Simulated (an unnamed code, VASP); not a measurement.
**Two plane-wave programs on ZnS**

Contents of INCAR:

```
SYSTEM = ZnS
PREC = Accurate
ENCUT = 600
EDIFF = 1E-6
ISMEAR = -1
SIGMA = 0.05
LREAL = .False.
LASPH = .True.
NELM = 60
ALGO = Normal
ISIF = 3
LWAVE = .False.
LCHARG = .False.
GGA = RE
IVDW = 13
IBRION = 2
NSW = 60
EDIFFG = -0.01
```

Contents of KPOINTS:

```
regular mesh
0
Gamma
  8 8 2
  0 0 0
```

POSCAR

```
ZnS
1.0
    3.8120000000      0.0000000000      0.0000000000
   -1.9060000000      3.3012888392      0.0000000000
    0.0000000000      0.0000000000     18.6899900000
Zn S
6 6
Direct
    0.3333333333      0.6666666667      0.8333300000
    0.6666666667      0.3333333333      0.3333300000
    0.6666666667      0.3333333333      0.6666700000
    0.3333333333      0.6666666667      0.1666700000
    0.0000000000      0.0000000000      0.5000000000
    0.0000000000      0.0000000000      0.0000000000
    0.3333333333      0.6666666667      0.9583300000
    0.6666666667      0.3333333333      0.4583300000
    0.6666666667      0.3333333333      0.7916700000
    0.3333333333      0.6666666667      0.2916700000
    0.0000000000      0.0000000000      0.6250000000
    0.0000000000      0.0000000000      0.1250000000
```

The input input.yaml:

```yaml
crystal:
  lattice:
    - [3.812, 0.0, 0.0]
    - [-1.906, 3.3012888392, 0.0]
    - [0.0, 0.0, 18.68999]
  atoms:
    - { symbol: Zn, position: [0.3333333333, 0.6666666667, 0.83333] }
    - { symbol: Zn, position: [0.6666666667, 0.3333333333, 0.33333] }
    - { symbol: Zn, position: [0.6666666667, 0.3333333333, 0.66667] }
    - { symbol: Zn, position: [0.3333333333, 0.6666666667, 0.16667] }
    - { symbol: Zn, position: [0.0, 0.0, 0.5] }
    - { symbol: Zn, position: [0.0, 0.0, 0.0] }
    - { symbol: S, position: [0.3333333333, 0.6666666667, 0.95833] }
    - { symbol: S, position: [0.6666666667, 0.3333333333, 0.45833] }
    - { symbol: S, position: [0.6666666667, 0.3333333333, 0.79167] }
    - { symbol: S, position: [0.3333333333, 0.6666666667, 0.29167] }
    - { symbol: S, position: [0.0, 0.0, 0.625] }
    - { symbol: S, position: [0.0, 0.0, 0.125] }
hamiltonian:
  xc: revpbe
  pseudopotentials: { kind: paw }
  dispersion: d4
kpoints:
  mp_grid: { grid: [8, 8, 2] }
scf:
  occupations: { method: fermi_dirac, width: 0.05 }
output:
  forces: true
  stress: true
  eigenvalues: true
relax:
  f_tol: 0.01
  max_steps: 40
  cell: { stress_tol: 0.05 }
```

Alike in both runs: task relaxation of cell and atoms; functional revPBE; dispersion D4; k mesh 8 × 8 × 2; occupations fermi-dirac, width 0.05 eV; no spin polarisation.

```csv
,VASP,unnamed code
version,VASP 6.6.1,unnamed code
potentials or method,"VASP PAW PBE potentials, release 64 (Zn, S)",unnamed-code PAW
plane-wave cutoff (eV),600,420
valence electrons in the cell,108,108
```

VASP gave:

| Property | Result |
| --- | --- |
| gap on the k mesh at the Fermi level, each at its own relaxed structure (eV) | 2.36 |
| relaxed volume (Å³/atom) | 19.27 |
| relaxed length of the cell vector where the two differ most in proportion (Å) | 3.789 |

Question: What did the unnamed code give for the same quantities?

Answer: gap on the k mesh at the Fermi level, each at its own relaxed structure (eV): 2.37; relaxed volume (Å³/atom): 19.22; relaxed length of the cell vector where the two differ most in proportion (Å): 3.786.

VASP's potentials were made for PBE, not for revPBE.

Noted on the unnamed code's run: the plane-wave basis is chosen anew once the cell has moved, so the energies of steps on either side of that aren't comparable.

Time and hardware:

|  | VASP | unnamed code |
| --- | --- | --- |
| wall time | not given | 38 s |
| run on | 1 core | 4 threads |
| processor | AMD EPYC 9R45 (Zen 5) | Intel Xeon at 2.7 GHz |
| launch command | `mpirun -np 1 vasp_std > vasp.out` | `dft run input.yaml --threads 4 --pin off --max-ram 11264MiB --backend cpu --events-out ev --progress --plain --runs-dir out` |

Each run was timed once on a shared host, so it is rough. The unnamed code's time covers its whole relaxation, of 4 steps. The unnamed code was a development build. These times show the scale of the cost.
